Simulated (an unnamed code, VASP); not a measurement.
# Co: VASP beside the unnamed code

```
Co
1.0
     2.45516    0.00000    0.00000
    -1.22758    2.12623    0.00000
     0.00000    0.00000    7.96492
Co
4
Direct
  0.00000 0.00000 0.00000
  0.33333 0.66667 0.25000
  0.00000 0.00000 0.50000
  0.66667 0.33333 0.75000
```

Alike in both runs: functional PBEsol; k mesh 18 × 18 × 6; occupations gaussian, width 0.1 eV; collinear spin.

The unnamed code relaxed the structure, and its values are those at the end. VASP's run is a single point on that final structure, the one shown.

|  | VASP | unnamed code |
| --- | --- | --- |
| version | VASP 6.6.1 | unnamed code |
| potentials or method | VASP PAW PBE potentials, release 64 (Co) | scalar-relativistic, plane waves, PAW |
| plane-wave cutoff (eV) | 520 | 420 |
| valence electrons in the cell | 36 | 68 |

```tsv
	VASP	unnamed code	unnamed code less VASP
gap on the k mesh at the Fermi level (eV)	none	none	-
pressure (GPa)	-0.9	0.0	+0.93
net moment per atom (μB)	1.59	1.60	+0.007
size of the moment on the site where the two differ most (μB)	1.60	1.67	+0.063
```

VASP's potentials were made for PBE, not for PBEsol. Site moments also hang on the region over which each program counts them. A gap of «none» marks a metal or a gap that the smearing closes. VASP's potentials hold 36 valence electrons a cell and the unnamed code's 68, so a difference there can come from the potentials and not from the codes.

Run times:

|  | VASP | unnamed code |
| --- | --- | --- |
| wall time | not given | 178 s |
| run on | 1 core | 1 thread |
| processor | Intel Xeon 8259CL | Arm Neoverse V1 |
| launch command | `mpirun -np 1 vasp_std > vasp.out` | `dft run input.yaml --threads 1 --pin off --max-ram 2560MiB --backend cpu --events-out ev --progress --plain --runs-dir out` |

Each time is that of a single run on a shared host, so it is rough. The unnamed code's time covers its whole relaxation, of 4 steps. The unnamed code was a development build. These times show the scale of the cost.
